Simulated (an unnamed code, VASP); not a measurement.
This is a calculation of Er for the unnamed code.

Contents of input.yaml:

```yaml
crystal:
  lattice:
    - [3.5588, 0.0, 0.0]
    - [-1.7794, 3.082011207, 0.0]
    - [0.0, 0.0, 5.5874]
  atoms:
    - { symbol: Er, position: [0.6666666667, 0.3333333333, 0.75] }
    - { symbol: Er, position: [0.3333333333, 0.6666666667, 0.25] }
kpoints:
  mp_grid: { grid: [7, 7, 4] }
scf:
  occupations: { method: fermi_dirac, width: 0.05 }
hamiltonian:
  xc: pbesol
  pseudopotentials: { kind: all_electron, lapw: { basis_error: 0.001 } }
output:
  forces: true
  stress: true
  eigenvalues: true
```

Potentials or basis: all-electron LAPW, scalar-relativistic.

Command:

```console
$ dft run input.yaml --threads 2 --pin off --max-ram 6144MiB --backend cpu --events-out ev --progress --plain --runs-dir out
```

**Question.** Set up the same calculation for VASP 6.6.1. Potentials there: VASP PAW PBE potentials, release 64 (Er).

**Answer.** As run (the cutoff follows the program's own potentials):

INCAR

```
PREC     = Accurate       # precision mode
ENCUT    = 690            # plane-wave cutoff, eV
EDIFF    = 1E-6           # SCF threshold, eV
ISMEAR   = -1             # smearing method
SIGMA    = 0.05           # smearing width, eV
LREAL    = False          # projectors in reciprocal space
LASPH    = True           # aspherical terms in the spheres
NELM     = 300            # most SCF steps
ALGO     = All            # electronic algorithm
ISIF     = 2              # what is computed and relaxed
LWAVE    = False          # write WAVECAR
LCHARG   = False          # write CHGCAR
GGA      = PS             # functional
NBANDS   = 29             # bands
GGA_COMPAT= False        
LMAXMIX  = 6              # l up to which the mixer works
ISEARCH  = 1            
KPAR     = 4
```

The input KPOINTS:

```
Automatic mesh
0
Gamma
  7 7 4
```

POSCAR

```
Er
1.0
    3.5588000000      0.0000000000      0.0000000000
   -1.7794000000      3.0820112070      0.0000000000
    0.0000000000      0.0000000000      5.5874000000
Er
2
Direct
    0.6666666667      0.3333333333      0.7500000000
    0.3333333333      0.6666666667      0.2500000000
```

Potentials or basis: VASP PAW PBE potentials, release 64 (Er).

Run with:

```sh
$ cat potpaw_PBE.64/Er/POTCAR > POTCAR
$ mpirun -np 4 vasp_std > vasp.out
```

Both were run:

|  | VASP | unnamed code | unnamed code less VASP |
| --- | --- | --- | --- |
| gap on the k mesh at the Fermi level (eV) | none | none | - |
| pressure (GPa) | -0.4 | -0.1 | +0.25 |
| traceless stress, the component that is largest in VASP (GPa) | 1.60 | 1.58 | -0.023 |

VASP's potentials were made for PBE, not for PBEsol. A gap of «none» marks a metal or a gap that the smearing closes. The unnamed code ran all-electron here, and VASP with PAW potentials.

Spin-orbit coupling is off throughout. Noted on the unnamed code's run: the k mesh is thin for a metal, which can move the energy by tens of meV per atom; the open f shell may have settled in a state that isn't the lowest.

Run times:

|  | unnamed code | VASP |
| --- | --- | --- |
| wall time | 6.2 s | not given |
| run on | 2 threads | 4 cores (one MPI rank each) |
| processor | Arm Neoverse V2 | AMD EPYC 7R13 (Zen 3) |
| launch command | `dft run input.yaml --threads 2 --pin off --max-ram 6144MiB --backend cpu --events-out ev --progress --plain --runs-dir out` | `mpirun -np 4 vasp_std > vasp.out` |

Each time is that of a single run on a host shared with other jobs, which can slow it. A time includes anything else that the run computed. The unnamed code was a development build. These times show the scale of the cost.
